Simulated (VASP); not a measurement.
# Na2AgMoF6 (Fm-3m) in VASP: single point with PBE

Aim: the single point of Na2AgMoF6 with PBE.

All numbers are computed with VASP 6.6.1; they aren't measurements. Logs are shortened: lines on timing, memory, paths and dates and some standing lists are left out, and cuts for length are marked.

### 1 The cell of the first run

The structure is cubic, space group Fm-3m (No. 225). Conventional cell: a = 8.863 Å, b = 8.863 Å, c = 8.863 Å, α = 90.00°, β = 90.00°, γ = 90.00°. Within 4.1 Å of Na (site symmetry -43m) lie 12 F at 3.14 Å and 4 Ag at 3.84 Å and 4 Mo at 3.84 Å. Ag (site symmetry m-3m) has 6 F at 2.37 Å within 3.1 Å. Mo (site symmetry m-3m) has 6 F at 2.06 Å within 2.7 Å. Within 2.7 Å of F (site symmetry 4mm) lie 1 Mo at 2.06 Å and 1 Ag at 2.37 Å.

### 2 Single point, PBE

File INCAR:

```
PREC     = Accurate       # precision mode
ENCUT    = 1130           # plane-wave cutoff, eV
EDIFF    = 1E-6           # SCF threshold, eV
ISMEAR   = -1             # smearing method
SIGMA    = 0.05           # smearing width, eV
LREAL    = F              # projectors in reciprocal space
LASPH    = T              # aspherical terms in the spheres
NELM     = 120            # most SCF steps
ALGO     = Normal         # electronic algorithm
ISIF     = 2              # what is computed and relaxed
LWAVE    = F              # write WAVECAR
LCHARG   = F              # write CHGCAR
GGA      = PE             # functional
NBANDS   = 58             # bands
GGA_COMPAT= F
```

File KPOINTS:

```
Automatic mesh
0
Gamma
  5 5 5
```

File POSCAR:

```
Na2AgMoF6
1.0
    0.0000000000      4.4316760000      4.4316760000
    4.4316760000      0.0000000000      4.4316760000
    4.4316760000      4.4316760000      0.0000000000
Na Ag Mo F
2 1 1 6
Direct
    0.2500000000      0.2500000000      0.2500000000
    0.7500000000      0.7500000000      0.7500000000
    0.5000000000      0.5000000000      0.5000000000
    0.0000000000      0.0000000000      0.0000000000
    0.2327610000      0.2327610000      0.7672390000
    0.2327610000      0.7672390000      0.7672390000
    0.7672390000      0.7672390000      0.2327610000
    0.2327610000      0.7672390000      0.2327610000
    0.7672390000      0.2327610000      0.7672390000
    0.7672390000      0.2327610000      0.2327610000
```

Potentials or basis: VASP PAW PBE potentials, release 64 (Na_sv, Ag_sv_GW, Mo_sv, F).

The run is started by

```console
$ cat potpaw_PBE.64/Na_sv/POTCAR potpaw_PBE.64/Ag_sv_GW/POTCAR potpaw_PBE.64/Mo_sv/POTCAR potpaw_PBE.64/F/POTCAR > POTCAR
$ mpirun -np 1 vasp_std > vasp.out
```

OUTCAR:

```text
PREC = Accurate
   ENCUT = 1130
   EDIFF = 1E-6
   ISMEAR = -1
   LREAL = F
   LASPH = T
   NELM = 120
   ISIF = 2
   GGA = PE

 ion  position               nearest neighbor table
   1  0.250  0.250  0.250-
   2  0.750  0.750  0.750-
   3  0.500  0.500  0.500-
   4  0.000  0.000  0.000-   5 2.06   6 2.06   7 2.06   8 2.06   9 2.06  10 2.06
   5  0.233  0.233  0.767-   4 2.06
   6  0.233  0.767  0.767-   4 2.06
   7  0.767  0.767  0.233-   4 2.06
   8  0.233  0.767  0.233-   4 2.06
   9  0.767  0.233  0.767-   4 2.06
  10  0.767  0.233  0.233-   4 2.06

  LATTYP: Found a face centered cubic cell.
 ALAT       =     8.8633520000

  Lattice vectors:

 A1 = (   0.0000000000,   4.4316760000,   4.4316760000)
 A2 = (   4.4316760000,   0.0000000000,   4.4316760000)
 A3 = (   4.4316760000,   4.4316760000,   0.0000000000)

Analysis of symmetry for initial positions (statically):
=====================================================================
 Subroutine PRICEL returns:
 Original cell was already a primitive cell.

 Routine SETGRP: Setting up the symmetry group for a
 face centered cubic supercell.

 Subroutine GETGRP returns: Found 48 space group operations
 (whereof 48 operations were pure point group operations)
 out of a pool of 48 trial point group operations.

The static configuration has the point symmetry O_h .

Analysis of symmetry for dynamics (positions and initial velocities):
=====================================================================
 Subroutine PRICEL returns:
 Original cell was already a primitive cell.

 Routine SETGRP: Setting up the symmetry group for a
 face centered cubic supercell.

 Subroutine GETGRP returns: Found 48 space group operations
 (whereof 48 operations were pure point group operations)
 out of a pool of 48 trial point group operations.

The dynamic configuration has the point symmetry O_h .

 Subroutine INISYM returns: Found 48 space group operations
 (whereof 48 operations are pure point group operations),
 and found     1 'primitive' translations

----------------------------------------------------------------------------------------

                                     Primitive cell

  volume of cell :     174.0740

  direct lattice vectors                    reciprocal lattice vectors
     0.000000000  4.431676000  4.431676000    -0.112824132  0.112824132  0.112824132
     4.431676000  0.000000000  4.431676000     0.112824132 -0.112824132  0.112824132
     4.431676000  4.431676000  0.000000000     0.112824132  0.112824132 -0.112824132

  length of vectors
     6.267336303  6.267336303  6.267336303     0.195417130  0.195417130  0.195417130

  position of ions in fractional coordinates (direct lattice)
     0.250000000  0.250000000  0.250000000
     0.750000000  0.750000000  0.750000000
     0.500000000  0.500000000  0.500000000
     0.000000000  0.000000000  0.000000000
     0.232761000  0.232761000  0.767239000
     0.232761000  0.767239000  0.767239000
     0.767239000  0.767239000  0.232761000
     0.232761000  0.767239000  0.232761000
     0.767239000  0.232761000  0.767239000
     0.767239000  0.232761000  0.232761000

  ion indices of the primitive-cell ions
   primitive index   ion index
                 1           1
                 2           2
                 3           3
                 4           4
                 5           5
                 6           6
                 7           7
                 8           8
                 9           9
                10          10

----------------------------------------------------------------------------------------

 KPOINTS: Automatic mesh

Automatic generation of k-mesh.
 Grid dimensions read from file:
 generate k-points for:    5    5    5

 Generating k-lattice:

  Cartesian coordinates                     Fractional coordinates (reciprocal lattice)
    -0.022564826  0.022564826  0.022564826     0.200000000  0.000000000  0.000000000
     0.022564826 -0.022564826  0.022564826     0.000000000  0.200000000  0.000000000
     0.022564826  0.022564826 -0.022564826     0.000000000  0.000000000  0.200000000

  Length of vectors
     0.039083426  0.039083426  0.039083426

  Shift w.r.t. Gamma in fractional coordinates (k-lattice)
     0.000000000  0.000000000  0.000000000

 Subroutine IBZKPT returns following result:
 ===========================================

 Found     10 irreducible k-points:

 Following reciprocal coordinates:
            Coordinates               Weight
  0.000000  0.000000  0.000000      1.000000
  0.200000  0.000000  0.000000      8.000000
  0.400000  0.000000  0.000000      8.000000
  0.200000  0.200000  0.000000      6.000000
  0.400000  0.200000  0.000000     24.000000
 -0.400000  0.200000  0.000000     24.000000
 -0.200000  0.200000  0.000000     12.000000
  0.400000  0.400000  0.000000      6.000000
 -0.400000  0.400000  0.000000     12.000000
 -0.400000  0.400000  0.200000     24.000000
   k-points           NKPTS =     10   k-points in BZ     NKDIM =     10   number of bands    NBANDS=     58
   number of dos      NEDOS =    301   number of ions     NIONS =     10
   total plane-waves  NPLWV = 343000
   dimension x,y,z NGX =    70 NGY =   70 NGZ =   70
   dimension x,y,z NGXF=   140 NGYF=  140 NGZF=  140
   ions per type =               2   1   1   6
   NGX,Y,Z   is equivalent  to a cutoff of  18.57, 18.57, 18.57 a.u.
   NGXF,Y,Z  is equivalent  to a cutoff of  37.14, 37.14, 37.14 a.u.
 SYSTEM =  unknown system
   PREC   = accura    normal or accurate (medium, high low for compatibility)
   ISTART =      0    job   : 0-new  1-cont  2-samecut
   ICHARG =      2    charge: 1-file 2-atom 10-const
   ISPIN  =      1    spin polarized calculation?
   LNONCOLLINEAR =      F non collinear calculations
   LSORBIT =      F    spin-orbit coupling
   LASPH  =      T    aspherical Exc in radial PAW
   ENCUT  = 1130.0 eV  83.05 Ry    9.11 a.u.  17.18 17.18 17.18*2*pi/ulx,y,z
   NELM   =    120;   NELMIN=  2; NELMDL= -5     # of ELM steps
   EDIFF  = 0.1E-05   stopping-criterion for ELM
   LREAL  =      F    real-space projection
   EDIFFG = 0.1E-04   stopping-criterion for IOM
   NSW    =      0    number of steps for IOM
   IBRION =     -1    ionic relax: 0-MD 1-quasi-New 2-CG
   NFREE  =      0    steps in history (QN), initial steepest desc. (CG)
   ISIF   =      2    stress and relaxation
   ISYM   =      2    0-nonsym 1-usesym 2-fastsym
   POTIM  = 0.5000    time-step for ionic-motion
   TEBEG  =    0.0;   TEEND  =   0.0 temperature during run
   PSTRESS=    0.0 pullay stress
   NELECT =      93.0000    total number of electrons
   NUPDOWN=      -1.0000    fix difference up-down
   EMIN   =  10.00;   EMAX   =-10.00  energy-range for DOS
   EFERMI =   0.00;   METHOD = LEGACY
   ISMEAR =    -1;   SIGMA  =   0.05  broadening in eV -4-tet -1-fermi 0-gaus
   EFERMI_NEDOS =   21; number of points for ismear=-14 and -15
   IALGO  =     38    algorithm
   IMIX   =      4    mixing-type and parameters
     AMIX     =   0.40;   BMIX     =  1.00
     AMIX_MAG =   1.60;   BMIX_MAG =  1.00
  volume/ion in A,a.u.               =      17.41       117.47
  Fermi-wavevector in a.u.,A,eV,Ry     =   1.328387  2.510287 24.008989  1.764611
  Thomas-Fermi vector in A             =   2.457628
   LORBIT       =      0    0 simple, 1 ext, 2 COOP (PROOUT), +10 PAW based schemes
   GGA     = PE    functional components
   LHFCALC =     F    Hartree Fock is set to
   AEXX    =    0.0000 exact exchange contribution
   IVDW    =     0    specifies the selected vdW correction
   LEPSILON=     F    determine dielectric tensor
   LRPA    =     F    only Hartree local field effects (RPA)
 non-spin polarized calculation
  energy-cutoff  :     1130.00
  volume of cell :      174.07
 maximum number of plane-waves:     15065
 NGX is ok and might be reduce to    70

 number of electron      93.0000012 magnetization

 Free energy of the ion-electron system (eV)
  ---------------------------------------------------
  ext. energy  EPLUGINS =         0.00000000
  ---------------------------------------------------
  free energy    TOTEN  =       -44.26966182 eV

  energy without entropy =      -44.06243442  energy(sigma->0) =      -44.16604812

 E-fermi :   3.0872     XC(G=0):  -8.3715

 val. band max:        3.0870210593   @ k =   0.4000   0.0000   0.0000
 cond. band min:       3.0893196087   @ k =  -0.4000   0.2000   0.0000
 fundamental gap:      0.0022985494
 Fermi energy:         3.0872031268

 k-point     1 :       0.0000    0.0000    0.0000
  band No.  band energies     occupation
      1     -87.9353      2.00000
      2     -59.2354      2.00000
      3     -51.4930      2.00000
      4     -51.4930      2.00000
      5     -51.4930      2.00000
      6     -51.1073      2.00000
[... 50 lines left out ...]
     57       9.0085      0.00000
     58       9.0085      0.00000

 k-point     2 :       0.2000    0.0000    0.0000
  band No.  band energies     occupation
      1     -87.9353      2.00000
      2     -59.2354      2.00000
      3     -51.4930      2.00000
      4     -51.4930      2.00000
      5     -51.4930      2.00000
      6     -51.1073      2.00000
[... 50 lines left out ...]
     57       9.3677      0.00000
     58       9.3678      0.00000

 k-point     3 :       0.4000    0.0000    0.0000
  band No.  band energies     occupation
      1     -87.9353      2.00000
      2     -59.2354      2.00000
      3     -51.4930      2.00000
      4     -51.4930      2.00000
      5     -51.4930      2.00000
      6     -51.1073      2.00000
[... 362 lines left out ...]
      3     -51.4930      2.00000
      4     -51.4930      2.00000
      5     -51.4930      2.00000
      6     -51.1073      2.00000
[... 50 lines left out ...]
     57      10.3444      0.00000
     58      10.4660      0.00000

 k-point    10 :      -0.4000    0.4000    0.2000
  band No.  band energies     occupation
      1     -87.9353      2.00000
      2     -59.2354      2.00000
      3     -51.4930      2.00000
      4     -51.4930      2.00000
      5     -51.4930      2.00000
      6     -51.1073      2.00000
[... 50 lines left out ...]
     57       9.3942      0.00000
     58      10.4974      0.00000

------------------------ aborting loop because EDIFF is reached ----------------------------------------

  FORCE on cell =-STRESS in cart. coord.  units (eV):
  Direction    XX          YY          ZZ          XY          YZ          ZX
  --------------------------------------------------------------------------------------
  -------------------------------------------------------------------------------------
  Total       -1.4665684     -1.4665684     -1.4665684      0.0000000     -0.0000000      0.0000000
  in kB      -13.4982944    -13.4982944    -13.4982944      0.0000000     -0.0000000      0.0000000
  external PRESSURE =     -13.4982944 kB  Pullay stress =       0.0000000 kB

 VOLUME and BASIS-vectors are now :
 -----------------------------------------------------------------------------
  energy-cutoff  :     1130.00
  volume of cell :      174.07
      direct lattice vectors                 reciprocal lattice vectors
     0.000000000  4.431676000  4.431676000    -0.112824132  0.112824132  0.112824132
     4.431676000  0.000000000  4.431676000     0.112824132 -0.112824132  0.112824132
     4.431676000  4.431676000  0.000000000     0.112824132  0.112824132 -0.112824132

 POSITION                                       TOTAL-FORCE (eV/Angst)
 -----------------------------------------------------------------------------------
      2.21584      2.21584      2.21584        -0.000000      0.000000      0.000000
      6.64751      6.64751      6.64751        -0.000000      0.000000     -0.000000
      4.43168      4.43168      4.43168        -0.000000      0.000000      0.000000
      0.00000      0.00000      0.00000        -0.000000      0.000000      0.000000
      4.43168      4.43168      2.06304        -0.000000      0.000000     -0.465339
      6.80031      4.43168      4.43168         0.465339      0.000000      0.000000
      4.43168      4.43168      6.80031        -0.000000      0.000000      0.465339
      4.43168      2.06304      4.43168        -0.000000     -0.465339      0.000000
      4.43168      6.80031      4.43168        -0.000000      0.465339      0.000000
      2.06304      4.43168      4.43168        -0.465339      0.000000      0.000000
 -----------------------------------------------------------------------------------
    total drift:                                0.000000      0.000000      0.000000

  FREE ENERGIE OF THE ION-ELECTRON SYSTEM (eV)
  ---------------------------------------------------
  free  energy   TOTEN  =       -44.2696618207 eV

  energy  without entropy=      -44.0624344213  energy(sigma->0) =      -44.16604812
```

It took 11 min on 1 thread of Intel Xeon Platinum 8259CL at 2.50GHz (Skylake/Cascade Lake), shared host; peak memory 0.87 GiB.

Results:

```
Free energy            : -44.2697 eV
Pressure               : -1.3 GPa
Largest force          : 0.465 eV/Å
Band gap on the k mesh : zero (an odd number of electrons rules out a gap without spin polarisation)
```

Forces in eV/Å, atoms in the order of the input:
```
Na   0.000  0.000  0.000
Na   0.000  0.000  0.000
Ag   0.000  0.000  0.000
Mo   0.000  0.000  0.000
F    0.000  0.000 -0.465
F    0.465  0.000  0.000
F    0.000  0.000  0.465
F    0.000 -0.465  0.000
F    0.000  0.465  0.000
F   -0.465  0.000  0.000
```

Levels at points of the mesh, in eV from the Fermi level:
| k point | band 42 | band 43 | band 44 | band 45 | band 46 | band 47 | band 48 | band 49 | band 50 | band 51 |
| --- | --- | --- | --- | --- | --- | --- | --- | --- | --- | --- |
| (0.00, 0.00, 0.00) | -3.51 | -3.51 | -2.88 | -2.88 | -0.46 | 0.01 | 0.01 | 0.01 | 3.02 | 3.02 |

Caveat: an odd number of electrons without spin polarisation forces a metal; a magnetic or distorted state may lie lower.
